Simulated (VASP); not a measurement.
# SnSe (Fm-3m) in VASP: a series of runs

The runs below take SnSe through relaxation of cell and atoms, single point, with LDA.

All numbers are computed with VASP 6.6.1; they aren't measurements. Logs are shortened: lines on timing, memory, paths and dates and some standing lists are left out, and cuts for length are marked.

## 1. The cell of the first run

It takes space group Fm-3m (No. 225, cubic). Conventional cell: a = 5.375 Å, b = 5.375 Å, c = 5.375 Å, α = 90.00°, β = 90.00°, γ = 90.00°. Within 3.5 Å of Sn (site symmetry m-3m) lie 6 Se at 2.69 Å. Within 3.5 Å of Se (site symmetry m-3m) lie 6 Sn at 2.69 Å.

## 2. Relaxation of cell and atoms, LDA, target pressure 30 GPa, at which the enthalpy is minimised

INCAR reads:

```
SYSTEM = SnSe
PREC = Accurate
ENCUT = 500
EDIFF = 1E-7
ISMEAR = 0
SIGMA = 0.01
LREAL = .FALSE.
LASPH = .TRUE.
NELM = 120
ALGO = Normal
ISIF = 3
LWAVE = .FALSE.
LCHARG = .FALSE.
IBRION = 2
NSW = 80
EDIFFG = -0.001
PSTRESS = 300.0
GGA_COMPAT = .FALSE.
NELMIN = 4
```

KPOINTS reads:

```
regular mesh
0
G
  12 12 12
  0 0 0
```

POSCAR reads:

```
SnSe
1.0
    0.0000000000      2.6877098402      2.6877098402
    2.6877098402      0.0000000000      2.6877098402
    2.6877098402      2.6877098402      0.0000000000
Sn Se
1 1
Direct
    0.0000000000      0.0000000000      0.0000000000
    0.5000000000      0.5000000000      0.5000000000
```

Potentials or basis: VASP PAW LDA potentials, release 64 (Sn_d, Se).

Launch:

```console
cat potpaw_LDA.64/Sn_d/POTCAR potpaw_LDA.64/Se/POTCAR > POTCAR
mpirun -np 1 vasp_std > vasp.out
```

OUTCAR:

```text
SYSTEM = SnSe
   PREC = Accurate
   ENCUT = 500
   EDIFF = 1E-7
   ISMEAR = 0
   LREAL = .FALSE.
   LASPH = .TRUE.
   NELM = 120
   ISIF = 3
   IBRION = 2
   NSW = 80
   EDIFFG = -0.001
   PSTRESS = 300.0
   NELMIN = 4

 ion  position               nearest neighbor table
   1  0.000  0.000  0.000-   2 2.69   2 2.69   2 2.69   2 2.69   2 2.69   2 2.69
   2  0.500  0.500  0.500-   1 2.69   1 2.69   1 2.69   1 2.69   1 2.69   1 2.69

  LATTYP: Found a face centered cubic cell.
 ALAT       =     5.3754196804

  Lattice vectors:

 A1 = (   0.0000000000,   2.6877098402,   2.6877098402)
 A2 = (   2.6877098402,   0.0000000000,   2.6877098402)
 A3 = (   2.6877098402,   2.6877098402,   0.0000000000)

Analysis of symmetry for initial positions (statically):
=====================================================================
 Subroutine PRICEL returns:
 Original cell was already a primitive cell.

 Routine SETGRP: Setting up the symmetry group for a
 face centered cubic supercell.

 Subroutine GETGRP returns: Found 48 space group operations
 (whereof 48 operations were pure point group operations)
 out of a pool of 48 trial point group operations.

The static configuration has the point symmetry O_h .

Analysis of symmetry for dynamics (positions and initial velocities):
=====================================================================
 Subroutine PRICEL returns:
 Original cell was already a primitive cell.

 Routine SETGRP: Setting up the symmetry group for a
 face centered cubic supercell.

 Subroutine GETGRP returns: Found 48 space group operations
 (whereof 48 operations were pure point group operations)
 out of a pool of 48 trial point group operations.

The dynamic configuration has the point symmetry O_h .

 Subroutine INISYM returns: Found 48 space group operations
 (whereof 48 operations are pure point group operations),
 and found     1 'primitive' translations

----------------------------------------------------------------------------------------

                                     Primitive cell

  volume of cell :      38.8309

  direct lattice vectors                    reciprocal lattice vectors
     0.000000000  2.687709840  2.687709840    -0.186031986  0.186031986  0.186031986
     2.687709840  0.000000000  2.687709840     0.186031986 -0.186031986  0.186031986
     2.687709840  2.687709840  0.000000000     0.186031986  0.186031986 -0.186031986

  length of vectors
     3.800995708  3.800995708  3.800995708     0.322216852  0.322216852  0.322216852

  position of ions in fractional coordinates (direct lattice)
     0.000000000  0.000000000  0.000000000
     0.500000000  0.500000000  0.500000000

  ion indices of the primitive-cell ions
   primitive index   ion index
                 1           1
                 2           2

----------------------------------------------------------------------------------------

 KPOINTS: regular mesh

Automatic generation of k-mesh.
 Grid dimensions read from file:
 generate k-points for:   12   12   12

 Generating k-lattice:

  Cartesian coordinates                     Fractional coordinates (reciprocal lattice)
    -0.015502666  0.015502666  0.015502666     0.083333333  0.000000000  0.000000000
     0.015502666 -0.015502666  0.015502666     0.000000000  0.083333333  0.000000000
     0.015502666  0.015502666 -0.015502666     0.000000000  0.000000000  0.083333333

  Length of vectors
     0.026851404  0.026851404  0.026851404

  Shift w.r.t. Gamma in fractional coordinates (k-lattice)
     0.000000000  0.000000000  0.000000000

 Subroutine IBZKPT returns following result:
 ===========================================

 Found     72 irreducible k-points:

 Following reciprocal coordinates:
            Coordinates               Weight
  0.000000  0.000000  0.000000      1.000000
  0.083333  0.000000  0.000000      8.000000
  0.166667  0.000000  0.000000      8.000000
  0.250000  0.000000  0.000000      8.000000
  0.333333  0.000000  0.000000      8.000000
  0.416667  0.000000  0.000000      8.000000
[... 16 lines left out ...]
  0.500000  0.166667  0.000000     24.000000
 -0.416667  0.166667  0.000000     24.000000
 [... further k-points ...]
   k-points           NKPTS =     72   k-points in BZ     NKDIM =     72   number of bands    NBANDS=     14
   number of dos      NEDOS =    301   number of ions     NIONS =      2
   total plane-waves  NPLWV =  21952
   dimension x,y,z NGX =    28 NGY =   28 NGZ =   28
   dimension x,y,z NGXF=    56 NGYF=   56 NGZF=   56
   ions per type =               1   1
   NGX,Y,Z   is equivalent  to a cutoff of  12.25, 12.25, 12.25 a.u.
   NGXF,Y,Z  is equivalent  to a cutoff of  24.49, 24.49, 24.49 a.u.
 SYSTEM =  SnSe
   PREC   = accura    normal or accurate (medium, high low for compatibility)
   ISTART =      0    job   : 0-new  1-cont  2-samecut
   ICHARG =      2    charge: 1-file 2-atom 10-const
   ISPIN  =      1    spin polarized calculation?
   LNONCOLLINEAR =      F non collinear calculations
   LSORBIT =      F    spin-orbit coupling
   LASPH  =      T    aspherical Exc in radial PAW
   ENCUT  =  500.0 eV  36.75 Ry    6.06 a.u.   6.93  6.93  6.93*2*pi/ulx,y,z
   NELM   =    120;   NELMIN=  4; NELMDL= -5     # of ELM steps
   EDIFF  = 0.1E-06   stopping-criterion for ELM
   LREAL  =      F    real-space projection
   EDIFFG = -.1E-02   stopping-criterion for IOM
   NSW    =     80    number of steps for IOM
   IBRION =      2    ionic relax: 0-MD 1-quasi-New 2-CG
   NFREE  =      1    steps in history (QN), initial steepest desc. (CG)
   ISIF   =      3    stress and relaxation
   ISYM   =      2    0-nonsym 1-usesym 2-fastsym
   POTIM  = 0.5000    time-step for ionic-motion
   TEBEG  =    0.0;   TEEND  =   0.0 temperature during run
   PSTRESS=  300.0 pullay stress
   NELECT =      20.0000    total number of electrons
   NUPDOWN=      -1.0000    fix difference up-down
   EMIN   =  10.00;   EMAX   =-10.00  energy-range for DOS
   EFERMI =   0.00;   METHOD = LEGACY
   ISMEAR =     0;   SIGMA  =   0.01  broadening in eV -4-tet -1-fermi 0-gaus
   EFERMI_NEDOS =   21; number of points for ismear=-14 and -15
   IALGO  =     38    algorithm
   IMIX   =      4    mixing-type and parameters
     AMIX     =   0.40;   BMIX     =  1.00
     AMIX_MAG =   1.60;   BMIX_MAG =  1.00
  volume/ion in A,a.u.               =      19.42       131.02
  Fermi-wavevector in a.u.,A,eV,Ry     =   1.312278  2.479845 23.430226  1.722073
  Thomas-Fermi vector in A             =   2.442681
   LORBIT       =      0    0 simple, 1 ext, 2 COOP (PROOUT), +10 PAW based schemes
   GGA     = CA    functional components
   LHFCALC =     F    Hartree Fock is set to
   AEXX    =    0.0000 exact exchange contribution
   IVDW    =     0    specifies the selected vdW correction
   LEPSILON=     F    determine dielectric tensor
   LRPA    =     F    only Hartree local field effects (RPA)
 conjugate gradient relaxation of ions
 non-spin polarized calculation
 Gauss-broadening in eV      SIGMA  =   0.01
  energy-cutoff  :      500.00
  volume of cell :       38.83
 maximum number of plane-waves:      1004
   NGX = 13   NGY = 13   NGZ = 13

--------------------------------------- Ionic step        1  -------------------------------------------

 number of electron      19.9999989 magnetization

 Free energy of the ion-electron system (eV)
  ---------------------------------------------------
  ext. energy  EPLUGINS =         0.00000000
  ---------------------------------------------------
  free energy    TOTEN  =        -8.56972238 eV

  energy without entropy =       -8.56964402  energy(sigma->0) =       -8.56968320

------------------------ aborting loop because EDIFF is reached ----------------------------------------

  FORCE on cell =-STRESS in cart. coord.  units (eV):
  Direction    XX          YY          ZZ          XY          YZ          ZX
  --------------------------------------------------------------------------------------
  -------------------------------------------------------------------------------------
  Total        7.3154845      7.3154845      7.3154845      0.0000000      0.0000000     -0.0000000
  in kB      301.8398222    301.8398222    301.8398222      0.0000000      0.0000000     -0.0000000
  external PRESSURE =       1.8398222 kB  Pullay stress =     300.0000000 kB
[... 61 lines left out ...]
  enthalpy is  TOTEN    =        -1.2987588931 eV   P V=        7.2943805551

--------------------------------------- Ionic step        3  -------------------------------------------

 number of electron      19.9999989 magnetization

 Free energy of the ion-electron system (eV)
  ---------------------------------------------------
  ext. energy  EPLUGINS =         0.00000000
  ---------------------------------------------------
  free energy    TOTEN  =        -8.57779961 eV

  energy without entropy =       -8.57772125  energy(sigma->0) =       -8.57776043

 E-fermi :  10.4199     XC(G=0): -11.4676

 val. band max:       10.2740341463   @ k =  -0.2500   0.1667   0.0000
 cond. band min:      10.4198565061   @ k =  -0.4167   0.1667   0.0833
 fundamental gap:      0.1458223598
 Fermi energy:        10.4198565056

 k-point     1 :       0.0000    0.0000    0.0000
  band No.  band energies     occupation
      1     -11.8350      2.00000
      2     -11.8350      2.00000
      3     -11.8094      2.00000
      4     -11.8094      2.00000
      5     -11.8094      2.00000
      6      -6.8088      2.00000
      7       6.2345      2.00000
      8       6.6702      2.00000
      9       6.6702      2.00000
     10       6.6702      2.00000
     11      15.3335      0.00000
     12      15.3335      0.00000
     13      15.3335      0.00000
     14      15.4847      0.00000
[... 375 lines left out ...]
 k-point    24 :      -0.4167    0.1667    0.0000
  band No.  band energies     occupation
      1     -11.8965      2.00000
      2     -11.8615      2.00000
      3     -11.7997      2.00000
      4     -11.7713      2.00000
      5     -11.7604      2.00000
      6      -4.7138      2.00000
      7      -0.0130      2.00000
      8       4.8305      2.00000
      9       6.4535      2.00000
     10       8.8516      2.00000
     11      11.6366      0.00000
     12      11.8161      0.00000
     13      14.8055      0.00000
     14      17.8005      0.00000

 [... further k-points ...]

------------------------ aborting loop because EDIFF is reached ----------------------------------------

  FORCE on cell =-STRESS in cart. coord.  units (eV):
  Direction    XX          YY          ZZ          XY          YZ          ZX
  --------------------------------------------------------------------------------------
  -------------------------------------------------------------------------------------
  Total        7.2787268      7.2787268      7.2787268      0.0000000     -0.0000000     -0.0000000
  in kB      299.9910107    299.9910107    299.9910107      0.0000000     -0.0000000     -0.0000000
  external PRESSURE =      -0.0089893 kB  Pullay stress =     300.0000000 kB
[... 17 lines left out ...]
  FREE ENERGIE OF THE ION-ELECTRON SYSTEM (eV)
  ---------------------------------------------------
  free  energy   TOTEN  =        -8.5777996079 eV

  energy  without entropy=       -8.5777212482  energy(sigma->0) =       -8.57776043

  enthalpy is  TOTEN    =        -1.2988546769 eV   P V=        7.2789449310

 reached required accuracy - stopping structural energy minimisation
```

It took 74 s on 1 thread of AMD EPYC (Zen 4), shared host; peak memory 0.14 GiB.

Results:

| Property | Result |
| --- | --- |
| Free energy | -8.5778 eV |
| Relaxed volume | 19.44 Å³/atom |
| Relaxed cell | a = 3.802 Å, b = 3.802 Å, c = 3.802 Å, α = 60.00°, β = 60.00°, γ = 60.00° |
| Space group after relaxing (to 0.1 Å) | Fm-3m (No. 225) |
| Energy change on relaxing (the run minimises the enthalpy) | -4.0 meV/atom |
| Ionic steps | 3 |
| Pressure after relaxing | 30.0 GPa |
| Band gap on the k mesh | zero (bands 10 and 11 overlap by 0.04 eV) |

The path:
```tsv
step	energy change (eV)	largest force (eV/Å)	pressure (GPa)	volume (Å³)
1	0.0000	0.0000	30.18	38.83
2	-0.0234	0.0000	29.63	38.96
3	-0.0081	0.0000	30.00	38.87
```

Final structure:
```cif
data_structure
_symmetry_space_group_name_H-M 'P 1'
_symmetry_Int_Tables_number 1
_cell_length_a 3.8024
_cell_length_b 3.8024
_cell_length_c 3.8024
_cell_angle_alpha 60.000
_cell_angle_beta 60.000
_cell_angle_gamma 60.000
_cell_volume 38.87
loop_
_atom_site_label
_atom_site_type_symbol
_atom_site_fract_x
_atom_site_fract_y
_atom_site_fract_z
_atom_site_occupancy
Sn1 Sn 0.00000 0.00000 0.00000 1
Se1 Se 0.50000 0.50000 0.50000 1
```

Caveat: the cell is relaxed towards a set pressure, so the run minimises the enthalpy, not the energy; semilocal functionals underestimate gaps, and a narrow one can read as zero; spin-orbit coupling is left out, which moves the levels of the heavy elements.

[end of part 1 of 2]

The gap in the log of VASP goes by the Fermi energy; the results here count the filled bands.